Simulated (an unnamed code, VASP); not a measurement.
Ba: VASP beside the unnamed code

INCAR

```
ALGO = Fast
EDIFF = 1E-6
ENCUT = 520
GGA = PS
ISIF = 2
ISMEAR = 0
LASPH = True
LCHARG = False
LREAL = False
LWAVE = False
NBANDS = 17
NELM = 60
PREC = Accurate
SIGMA = 0.15
```

File KPOINTS:

```
k-points
0
Gamma
  9 9 14
```

File POSCAR:

```
Ba
1.0
    6.5835511766      0.0000000000      0.0000000000
   -3.2917755883      5.7015225660      0.0000000000
    0.0000000000      0.0000000000      4.4146562180
Ba
2
Direct
    0.3333333333      0.6666666667      0.5000000000
    0.6666666667      0.3333333333      0.5000000000
```

Input for the unnamed code:

```yaml
crystal:
  lattice:
    - [6.5835511766, 0.0, 0.0]
    - [-3.2917755883, 5.701522566, 0.0]
    - [0.0, 0.0, 4.414656218]
  atoms:
    - { symbol: Ba, position: [0.3333333333, 0.6666666667, 0.5] }
    - { symbol: Ba, position: [0.6666666667, 0.3333333333, 0.5] }
basis:
  ecutwfc: 420
kpoints:
  mp_grid: { grid: [9, 9, 14] }
hamiltonian:
  xc: pbesol
scf:
  occupations: { method: gaussian, width: 0.15 }
output:
  forces: true
  stress: true
  eigenvalues: true
```

Alike in both runs: task single point; functional PBEsol; k mesh 9 × 9 × 14; occupations gaussian, width 0.15 eV; no spin polarisation.

|  | VASP | unnamed code |
| --- | --- | --- |
| version | VASP 6.6.1 | unnamed code |
| potentials or method | VASP PAW PBE potentials, release 64 (Ba_sv) | scalar-relativistic, plane waves, PAW |
| plane-wave cutoff (eV) | 520 | 420 |
| valence electrons in the cell | 20 | 20 |

The unnamed code gave:

- gap on the k mesh at the Fermi level (eV): none
- pressure (GPa): -0.3
- traceless stress, the component that is largest in VASP (GPa): -2.11

Question: Which values does VASP return?

Answer: gap on the k mesh at the Fermi level (eV): none; pressure (GPa): -0.2; traceless stress, the component that is largest in VASP (GPa): -2.12.

VASP's potentials were made for PBE, not for PBEsol. A gap of «none» marks a metal or a gap that the smearing closes. With one functional, cell and mesh, what is left measures potentials, basis and numerics.

Spin-orbit coupling is off throughout.
